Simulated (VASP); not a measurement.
Input of a VASP 6.6.1 run:

File INCAR:

```
PREC = Accurate
ENCUT = 600
EDIFF = 1E-6
ISMEAR = 0
SIGMA = 0.1
LREAL = F
LASPH = T
NELM = 120
ALGO = Normal
ISIF = 2
LWAVE = F
LCHARG = F
GGA = PE
NBANDS = 15
GGA_COMPAT = F
```

KPOINTS

```
regular mesh
0
Gamma
  6 6 6
```

File POSCAR:

```
ZrC
1.0
    2.8869800985      0.0000000000      0.0000000000
    0.0000000000      2.8869800985      0.0000000000
    0.0000000000      0.0000000000      2.9880207248
Zr C
1 1
Direct
    0.5000000000      0.5000000000      0.0000000000
    0.0000000000      0.0000000000      0.5000000000
```

Potentials or basis: VASP PAW PBE potentials, release 64 (Zr_sv, C).

The run is started by

```bash
$ cat potpaw_PBE.64/Zr_sv/POTCAR potpaw_PBE.64/C/POTCAR > POTCAR
$ mpirun -np 1 vasp_std > vasp.out
```

Problem. Estimate the band gap on the k mesh.

Solution. Zero (bands 8 and 9 overlap by 1.74 eV).

Problem. Estimate the pressure.

Solution. 0.1 GPa.

Stress tensor (GPa, compression positive):
```
0.06 0.00 0.00
0.00 0.06 0.00
0.00 0.00 0.15
```

Caveat: the k points lie up to 0.36 Å⁻¹ apart, too coarse for converged energies and pressures of a metal.

Run time: the PBE single point behind this (2 atoms in its input) took 7.3 s (wall time) on one MPI rank of Intel Xeon 8481C. The host was shared with other jobs, which can slow a run.
